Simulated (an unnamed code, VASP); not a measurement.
## Two plane-wave programs on ScIn3As

```
Sc In As
1.0
     1.95866    1.13083    9.83094
    -1.95866    1.13083    9.83094
     0.00000   -2.26166    9.83094
Sc In As
1 3 1
Direct
  0.99347 0.99347 0.99347
  0.21693 0.21693 0.21693
  0.40200 0.40200 0.40200
  0.80571 0.80571 0.80571
  0.61089 0.61089 0.61089
```

Alike in both runs: functional PBE; k mesh 5 × 5 × 5; occupations gaussian, width 0.2 eV; no spin polarisation.

The unnamed code relaxed the structure, and its values are those at the end. VASP's run is a single point on that final structure, the one shown.

|  | VASP | unnamed code |
| --- | --- | --- |
| version | VASP 6.6.1 | unnamed code |
| potentials or method | VASP PAW PBE potentials, release 64 (Sc_sv, In_d, As) | scalar-relativistic, plane waves, PAW |
| plane-wave cutoff (eV) | 520 | 420 |
| valence electrons in the cell | 55 | 65 |

```csv
,VASP,unnamed code,unnamed code less VASP
gap on the k mesh at the Fermi level (eV),none,none,-
pressure (GPa),-0.1,-0.2,-0.05
rms of the force components (eV/Å),0.017,0.025,+0.0076
```

A gap of «none» marks a metal or a gap that the smearing closes. VASP's potentials hold 55 valence electrons a cell and the unnamed code's 65, so a difference there can come from the potentials and not from the codes.

The k mesh is coarse, so the values compare programs but aren't converged.

How long it took:

|  | unnamed code | VASP |
| --- | --- | --- |
| wall time | 80 s | not given |
| run on | 1 thread | 1 core |
| processor | Intel Xeon at 2.5 GHz (Skylake/Cascade Lake) | virtual AMD Turin |
| launch command | `dft run input.yaml --threads 1 --pin off --max-ram 2560MiB --backend cpu --events-out ev --progress --plain --runs-dir out` | `mpirun -np 1 vasp_std > vasp.out` |

Each time is that of a single run on a shared host, so it is rough. The unnamed code's time covers its whole relaxation, of 5 steps. The unnamed code was a development build. These times show the scale of the cost.
